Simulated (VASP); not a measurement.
# MnS (Fm-3m) in VASP: further runs

The runs below take MnS through single point, with PBE+U.

Program: VASP 6.6.1. These are calculated values, not measurements. Logs are shortened: lines on timing, memory, paths and dates and some standing lists are left out, and cuts for length are marked.

## (1) The cell of the first run

It takes space group Fm-3m (No. 225, cubic). The conventional cell has a = 5.209 Å, b = 5.209 Å, c = 5.209 Å, α = 90.00°, β = 90.00°, γ = 90.00°. Within 3.4 Å of S (site symmetry m-3m) lie 6 Mn at 2.60 Å. Within 3.4 Å of Mn (site symmetry m-3m) lie 6 S at 2.60 Å.

## (2) Single point, PBE+U, collinear spin, antiferromagnetic start

Contents of INCAR:

```
SYSTEM = MnS
PREC = Accurate ; ENCUT = 500
EDIFF = 1E-6 ; ISMEAR = -1
SIGMA = 0.03 ; LREAL = .FALSE.
LASPH = .TRUE. ; NELM = 200
ALGO = Normal ; ISIF = 2
LWAVE = .FALSE. ; LCHARG = .TRUE.
ISPIN = 2 ; MAGMOM = 0.04 -0.04 4.92 -4.92
LORBIT = 11 ; LMAXMIX = 4
LDAU = .TRUE. ; LDAUTYPE = 2
LDAUL = -1 2 ; LDAUU = 0 3.9
LDAUJ = 0 0 ; LDAUPRINT = 1
GGA = PE ; LELF = .TRUE.
LVHAR = .TRUE. ; ISYM = 0
NBANDS = 31 ; GGA_COMPAT = .FALSE.
```

Contents of KPOINTS:

```
regular mesh
0
G
  4 7 6
  0 0 0
```

Contents of POSCAR:

```
MnS
1.0
   -2.6045000000     -5.2090000000     -2.6045000000
   -2.6045000000      0.0000000000     -2.6045000000
    2.6045000000      0.0000000000     -2.6045000000
S Mn
2 2
Direct
    0.0000000000      0.5000000000      0.5000000000
    0.5000000000      0.5000000000      0.0000000000
    0.0000000000      0.0000000000      0.0000000000
    0.5000000000      0.0000000000      0.5000000000
```

Potentials or basis: VASP PAW PBE potentials, release 64 (S, Mn_pv).

Run with:

```
cat potpaw_PBE.64/S/POTCAR potpaw_PBE.64/Mn_pv/POTCAR > POTCAR
mpirun -np 1 vasp_std > vasp.out
```

OUTCAR:

```text
SYSTEM = MnS
   PREC = Accurate
   ENCUT = 500
   EDIFF = 1E-6
   ISMEAR = -1
   LREAL = .FALSE.
   LASPH = .TRUE.
   NELM = 200
   ISIF = 2
   ISPIN = 2
   LORBIT = 11
   GGA = PE
   ISYM = 0

 ion  position               nearest neighbor table
   1  0.000  0.500  0.500-   3 2.60   3 2.60   3 2.60   4 2.60   3 2.60   4 2.60
   2  0.500  0.500  0.000-   4 2.60   4 2.60   3 2.60   4 2.60   4 2.60   3 2.60
   3  0.000  0.000  0.000-   1 2.60   1 2.60   1 2.60   2 2.60   1 2.60   2 2.60
   4  0.500  0.000  0.500-   2 2.60   2 2.60   1 2.60   2 2.60   2 2.60   1 2.60

IMPORTANT INFORMATION: All symmetrisations will be switched off!
NOSYMM: (Re-)initialisation of all symmetry stuff for point group C_1.

----------------------------------------------------------------------------------------

                                     Primitive cell

  volume of cell :      70.6697

  direct lattice vectors                    reciprocal lattice vectors
    -2.604500000 -5.209000000 -2.604500000     0.000000000 -0.191975427  0.000000000
    -2.604500000  0.000000000 -2.604500000    -0.191975427  0.191975427 -0.191975427
     2.604500000  0.000000000 -2.604500000     0.191975427  0.000000000 -0.191975427

  length of vectors
     6.379696035  3.683319223  3.683319223     0.191975427  0.332511194  0.271494253

  position of ions in fractional coordinates (direct lattice)
     0.000000000  0.500000000  0.500000000
     0.500000000  0.500000000  0.000000000
     0.000000000  0.000000000  0.000000000
     0.500000000  0.000000000  0.500000000

  ion indices of the primitive-cell ions
   primitive index   ion index
                 1           1
                 2           2
                 3           3
                 4           4

----------------------------------------------------------------------------------------

 KPOINTS: regular mesh

Automatic generation of k-mesh.
 Grid dimensions read from file:
 generate k-points for:    4    7    6

 Generating k-lattice:

  Cartesian coordinates                     Fractional coordinates (reciprocal lattice)
     0.000000000 -0.047993857  0.000000000     0.250000000  0.000000000  0.000000000
    -0.027425061  0.027425061 -0.027425061     0.000000000  0.142857143  0.000000000
     0.031995905  0.000000000 -0.031995905     0.000000000  0.000000000  0.166666667

  Length of vectors
     0.047993857  0.047501599  0.045249042

  Shift w.r.t. Gamma in fractional coordinates (k-lattice)
     0.000000000  0.000000000  0.000000000

 -----------------------------------------------------------------------------
|                                                                             |
|           W    W    AA    RRRRR   N    N  II  N    N   GGGG   !!!           |
|           W    W   A  A   R    R  NN   N  II  NN   N  G    G  !!!           |
|           W    W  A    A  R    R  N N  N  II  N N  N  G       !!!           |
|           W WW W  AAAAAA  RRRRR   N  N N  II  N  N N  G  GGG   !            |
|           WW  WW  A    A  R   R   N   NN  II  N   NN  G    G                |
|           W    W  A    A  R    R  N    N  II  N    N   GGGG   !!!           |
|                                                                             |
|     Your reciprocal lattice and k-lattice belong to different lattice       |
|     classes:                                                                |
|                                                                             |
|        The reciprocal lattice is simple tetragonal,                         |
|        whereas your k-lattice is simple monoclinic.                         |
[... 126 lines left out ...]
  o =  0.0169  v =  0.0000  0.0000  0.0000  0.0000  0.0000  0.7087 -0.7055 -0.0000 -0.0000  0.0000      0.0000  0.0000  0.0000  0.0000  0.0000  0.0000  0.0000  0.0000  0.0000  0.0000
  o =  0.0770  v =  0.0000  0.0000  0.0000  0.0000  0.0000  0.0000  0.0000  0.5000 -0.0003  0.8660      0.0000  0.0000  0.0000  0.0000  0.0000  0.0000  0.0000  0.0000  0.0000  0.0000
  o =  0.0796  v =  0.0000  0.0000  0.0000  0.0000  0.0000 -0.0000  0.0000 -0.8660  0.0000  0.5000      0.0000  0.0000  0.0000  0.0000  0.0000  0.0000  0.0000  0.0000  0.0000  0.0000
  o =  0.9310  v =  0.7149  0.6992  0.0001  0.0005  0.0001  0.0000  0.0000  0.0000  0.0000  0.0000      0.0000  0.0000  0.0000  0.0000  0.0000  0.0000  0.0000  0.0000  0.0000  0.0000
  o =  0.9310  v = -0.6992  0.7149 -0.0001  0.0000  0.0000  0.0000  0.0000  0.0000  0.0000  0.0000      0.0000  0.0000  0.0000  0.0000  0.0000  0.0000  0.0000  0.0000  0.0000  0.0000
  o =  0.9331  v =  0.0003  0.0003  0.0000 -1.0000  0.0001  0.0000  0.0000  0.0000  0.0000  0.0000      0.0000  0.0000  0.0000  0.0000  0.0000  0.0000  0.0000  0.0000  0.0000  0.0000
  o =  0.9540  v = -0.0001 -0.0001  0.5000  0.0001  0.8660  0.0000  0.0000  0.0000  0.0000  0.0000      0.0000  0.0000  0.0000  0.0000  0.0000  0.0000  0.0000  0.0000  0.0000  0.0000
  o =  0.9543  v =  0.0000 -0.0000 -0.8660 -0.0000  0.5000  0.0000  0.0000  0.0000  0.0000  0.0000      0.0000  0.0000  0.0000  0.0000  0.0000  0.0000  0.0000  0.0000  0.0000  0.0000

atom =   4  type =  2  l = 2

 onsite density matrix

spin component  1

  0.0169 -0.0000  0.0000  0.0000  0.0000
 -0.0000  0.0169 -0.0000  0.0000  0.0000
  0.0000 -0.0000  0.0789 -0.0000 -0.0011
  0.0000  0.0000 -0.0000  0.0156 -0.0000
  0.0000  0.0000 -0.0011 -0.0000  0.0777

spin component  2

  0.9310 -0.0000 -0.0000 -0.0000 -0.0000
 -0.0000  0.9310  0.0000 -0.0000 -0.0000
 -0.0000  0.0000  0.9542  0.0000 -0.0001
 -0.0000 -0.0000  0.0000  0.9331  0.0000
 -0.0000 -0.0000 -0.0001  0.0000  0.9541

 occupancies and eigenvectors

  o =  0.0156  v = -0.0000 -0.0000  0.0002  1.0000  0.0003  0.0000  0.0000  0.0000  0.0000  0.0000      0.0000  0.0000  0.0000  0.0000  0.0000  0.0000  0.0000  0.0000  0.0000  0.0000
  o =  0.0169  v = -0.7078 -0.7064  0.0000 -0.0001  0.0000  0.0000  0.0000  0.0000  0.0000  0.0000      0.0000  0.0000  0.0000  0.0000  0.0000  0.0000  0.0000  0.0000  0.0000  0.0000
  o =  0.0169  v =  0.7064 -0.7078 -0.0000  0.0000  0.0000  0.0000  0.0000  0.0000  0.0000  0.0000      0.0000  0.0000  0.0000  0.0000  0.0000  0.0000  0.0000  0.0000  0.0000  0.0000
  o =  0.0770  v =  0.0000  0.0000  0.5000 -0.0003  0.8660  0.0000  0.0000  0.0000  0.0000  0.0000      0.0000  0.0000  0.0000  0.0000  0.0000  0.0000  0.0000  0.0000  0.0000  0.0000
  o =  0.0796  v = -0.0000  0.0000 -0.8660 -0.0000  0.5000  0.0000  0.0000  0.0000  0.0000  0.0000      0.0000  0.0000  0.0000  0.0000  0.0000  0.0000  0.0000  0.0000  0.0000  0.0000
  o =  0.9310  v =  0.0000  0.0000  0.0000  0.0000  0.0000 -0.7015 -0.7126 -0.0001 -0.0005 -0.0001      0.0000  0.0000  0.0000  0.0000  0.0000  0.0000  0.0000  0.0000  0.0000  0.0000
  o =  0.9310  v =  0.0000  0.0000  0.0000  0.0000  0.0000 -0.7126  0.7015 -0.0001 -0.0000  0.0000      0.0000  0.0000  0.0000  0.0000  0.0000  0.0000  0.0000  0.0000  0.0000  0.0000
  o =  0.9331  v =  0.0000  0.0000  0.0000  0.0000  0.0000  0.0003  0.0003  0.0000 -1.0000  0.0001      0.0000  0.0000  0.0000  0.0000  0.0000  0.0000  0.0000  0.0000  0.0000  0.0000
  o =  0.9540  v =  0.0000  0.0000  0.0000  0.0000  0.0000 -0.0001 -0.0001  0.5000  0.0001  0.8660      0.0000  0.0000  0.0000  0.0000  0.0000  0.0000  0.0000  0.0000  0.0000  0.0000
  o =  0.9543  v =  0.0000  0.0000  0.0000  0.0000  0.0000  0.0000 -0.0000 -0.8660  0.0000  0.5000      0.0000  0.0000  0.0000  0.0000  0.0000  0.0000  0.0000  0.0000  0.0000  0.0000

 number of electron      37.9999988 magnetization      -0.0000000

 Free energy of the ion-electron system (eV)
  ---------------------------------------------------
  ext. energy  EPLUGINS =         0.00000000
  ---------------------------------------------------
  free energy    TOTEN  =       -25.97793901 eV

  energy without entropy =      -25.97793900  energy(sigma->0) =      -25.97793900

 E-fermi :   6.9794     XC(G=0): -10.6019

 val. band max:        6.4165670924   @ k =   0.5000   0.0000   0.5000
 cond. band min:       7.5962113764   @ k =   0.0000   0.0000   0.0000
 fundamental gap:      1.1796442840
 Fermi energy:         6.9794297392

 spin component 1

 k-point     1 :       0.0000    0.0000    0.0000
  band No.  band energies     occupation
      1     -44.2892      1.00000
      2     -44.2828      1.00000
      3     -44.2826      1.00000
      4     -39.4181      1.00000
      5     -39.4096      1.00000
      6     -39.4094      1.00000
[... 1625 lines left out ...]
     30      14.3765      0.00000
     31      14.6844      0.00000

 [... further k-points ...]

------------------------ aborting loop because EDIFF is reached ----------------------------------------

  FORCE on cell =-STRESS in cart. coord.  units (eV):
  Direction    XX          YY          ZZ          XY          YZ          ZX
  --------------------------------------------------------------------------------------
  -------------------------------------------------------------------------------------
  Total        1.5310770      1.5324377      1.5310762      0.0002499      0.0002517     -0.0049566
  in kB       34.7115917     34.7424405     34.7115749      0.0056667      0.0057059     -0.1123723
  external PRESSURE =      34.7218691 kB  Pullay stress =       0.0000000 kB

 VOLUME and BASIS-vectors are now :
 -----------------------------------------------------------------------------
  energy-cutoff  :      500.00
  volume of cell :       70.67
      direct lattice vectors                 reciprocal lattice vectors
    -2.604500000 -5.209000000 -2.604500000     0.000000000 -0.191975427  0.000000000
    -2.604500000  0.000000000 -2.604500000    -0.191975427  0.191975427 -0.191975427
     2.604500000  0.000000000 -2.604500000     0.191975427  0.000000000 -0.191975427

 POSITION                                       TOTAL-FORCE (eV/Angst)
 -----------------------------------------------------------------------------------
      0.00000      0.00000     -2.60450         0.000000      0.000000      0.000000
     -2.60450     -2.60450     -2.60450         0.000000     -0.000000      0.000000
      0.00000      0.00000      0.00000         0.000000     -0.000001     -0.000000
      0.00000     -2.60450     -2.60450        -0.000000      0.000000     -0.000000
 -----------------------------------------------------------------------------------
    total drift:                                0.000001      0.000000     -0.000000

  FREE ENERGIE OF THE ION-ELECTRON SYSTEM (eV)
  ---------------------------------------------------
  free  energy   TOTEN  =       -25.9779390050 eV

  energy  without entropy=      -25.9779390049  energy(sigma->0) =      -25.97793900

 total charge

# of ion       s       p       d       tot
------------------------------------------
    1        1.320   2.463   0.000   3.784
    2        1.320   2.463   0.000   3.784
    3        0.218   6.171   4.892  11.281
    4        0.218   6.171   4.892  11.281
--------------------------------------------------
tot          3.077  17.268   9.784  30.129

 magnetization (x)

# of ion       s       p       d       tot
------------------------------------------
    1        0.007   0.021   0.000   0.028
    2       -0.007  -0.021   0.000  -0.028
    3        0.040   0.036   4.489   4.565
    4       -0.040  -0.036  -4.489  -4.565
--------------------------------------------------
tot         -0.000  -0.000   0.000  -0.000
```

Run time: 8.2 min. Hardware: 1 thread of Intel Xeon 8259CL, shared host; peak memory 0.39 GiB.

Results:

| Quantity | Value |
| --- | --- |
| Free energy | -25.9779 eV |
| Pressure | 3.5 GPa |
| Band gap on the k mesh | 1.18 eV |
| Net moment | 0.00 μB per cell |
| Site moments | S +0.03, -0.03; Mn +4.57, -4.57 μB |
| Valence electrons inside the program's atomic spheres | S 3.78; Mn 11.28 |

Eigenvalues of the final occupation matrices:
| site | spin | trace | eigenvalues |
| --- | --- | --- | --- |
| site 3 d | 1 | 4.70 | 0.93 0.93 0.93 0.95 0.95 |
| site 3 d | 2 | 0.21 | 0.02 0.02 0.02 0.08 0.08 |
| site 4 d | 1 | 0.21 | 0.02 0.02 0.02 0.08 0.08 |
| site 4 d | 2 | 4.70 | 0.93 0.93 0.93 0.95 0.95 |

Caveat: the cell stands under pressure; the antiferromagnetic order is the one typed at the start, and another may lie lower. A k mesh can miss the band edges.

(Part 1 of 2 ends here.)
